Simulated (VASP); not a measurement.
Here is a VASP 6.6.1 calculation.

Contents of INCAR:

```
SYSTEM = Ti7SiO15
PREC = Accurate
ENCUT = 520
EDIFF = 1E-6
ISMEAR = -1
SIGMA = 0.01
LREAL = .FALSE.
LASPH = .TRUE.
NELM = 120
ALGO = Normal
ISIF = 2
LWAVE = .FALSE.
LCHARG = .FALSE.
GGA = PE
NBANDS = 106
GGA_COMPAT = .FALSE.
```

KPOINTS

```
Automatic mesh
0
G
  1 1 1
  0 0 0
```

Contents of POSCAR:

```
Ti7SiO15
1.0
    4.6435389800      4.6435389800      0.0000000000
   -4.6435389800      4.6435389800      0.0000000000
    0.0000000000      0.0000000000      5.9273749100
Ti Si O
7 1 15
Direct
   -0.0003042938      0.5096154054      0.0447753017
    0.5020866649     -0.0089690213      0.0180364835
    0.0000524385      0.0050882528      0.2888391617
    0.0113063550      0.5085473623      0.5420068831
    0.4953952169     -0.0411524488      0.5222900604
   -0.0021312409      0.0124832591      0.7889755703
    0.5088545633      0.4468029684      0.7461449743
    0.5108148139      0.4971162103      0.2528753492
    0.2011646729      0.5100133778      0.2493107020
    0.7036607239     -0.0065964774      0.2242604897
   -0.0008491368      0.2138649001     -0.0111271855
   -0.0034790275      0.8042912994     -0.0201183495
    0.4991610946      0.3167472065      0.0252371416
    0.2962311732     -0.0085934457      0.2238754963
    0.7865819617      0.5098632767      0.2412079583
    0.2104871961      0.5122594018      0.7493421738
    0.6953473448      0.0061159172      0.7328596665
    0.0021058292      0.2116010018      0.4868799500
    0.5019882486      0.6890083218      0.4605573363
   -0.0004141238      0.8033738957      0.4892902919
    0.4991010111      0.3122176870      0.4690464231
    0.2992261949      0.0020367009      0.7336633950
    0.7924219040      0.5060035051      0.7367527896
```

Potentials or basis: VASP PAW PBE potentials, release 64 (Ti_sv, Si, O).

The run is started by

```bash
$ cat potpaw_PBE.64/Ti_sv/POTCAR potpaw_PBE.64/Si/POTCAR potpaw_PBE.64/O/POTCAR > POTCAR
$ mpirun -np 1 vasp_gam > vasp.out
```

(1) Predict the largest force.

(2) Estimate the band gap on the k mesh.

(3) Estimate the pressure.

Answers

(1) 0.138 eV/Å.

(2) 0.84 eV.

(3) 1.3 GPa.

Caveat: the k points lie up to 1.06 Å⁻¹ apart.

The PBE single point behind this (23 atoms in its input) needed 33 s of wall time on one MPI rank of AMD EPYC 9R45 (Zen 5). The host was shared with other jobs.
